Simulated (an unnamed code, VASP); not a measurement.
# WS2 in VASP and in the unnamed code

```
W S
1.0
     1.45268    0.83871    6.40986
    -1.45268    0.83871    6.40986
     0.00000   -1.67741    6.40986
W S
1 2
Cartesian
  0.0000 0.0000 0.0000
  0.0000 0.0000 14.4280
  0.0000 0.0000 11.1724
```

Change from the starting cell: strain -0.080 along x and y, +0.040 along z, atoms carried along.

Alike in both runs: task single point; functional PBEsol; k mesh 12 × 12 × 12; occupations gaussian, width 0.05 eV; no spin polarisation.

```csv
,VASP,unnamed code
version,VASP 6.6.1,unnamed code
potentials or method,"VASP PAW PBE potentials, release 64 (W_sv, S)","scalar-relativistic, plane waves, PAW"
plane-wave cutoff (eV),520,420
valence electrons in the cell,26,26
```

```csv
,VASP,unnamed code,unnamed code less VASP
gap on the k mesh at the Fermi level (eV),1.22,1.21,-0.003
least direct gap on the mesh (eV),2.08,2.08,-0.005
pressure (GPa),26.5,26.2,-0.28
"traceless stress, the component that is largest in VASP (GPa)",-16.76,-16.69,+0.071
rms of the force components (eV/Å),0.494,0.484,-0.0097
```

VASP's potentials were made for PBE, not for PBEsol. Atom by atom the forces differ by 0.012 eV/Å (rms over components).

Neither program's run includes spin-orbit coupling.

Time and hardware:

- unnamed code: 28 s of wall time on 1 thread of an Intel Xeon at 2.5 GHz (Skylake/Cascade Lake), started by `dft run input.yaml --threads 1 --pin off --max-ram 2560MiB --backend cpu --events-out ev --progress --plain --runs-dir out`.

Each run was timed once on a shared host, so it is rough. A time includes anything else that the run computed. The unnamed code was a development build.
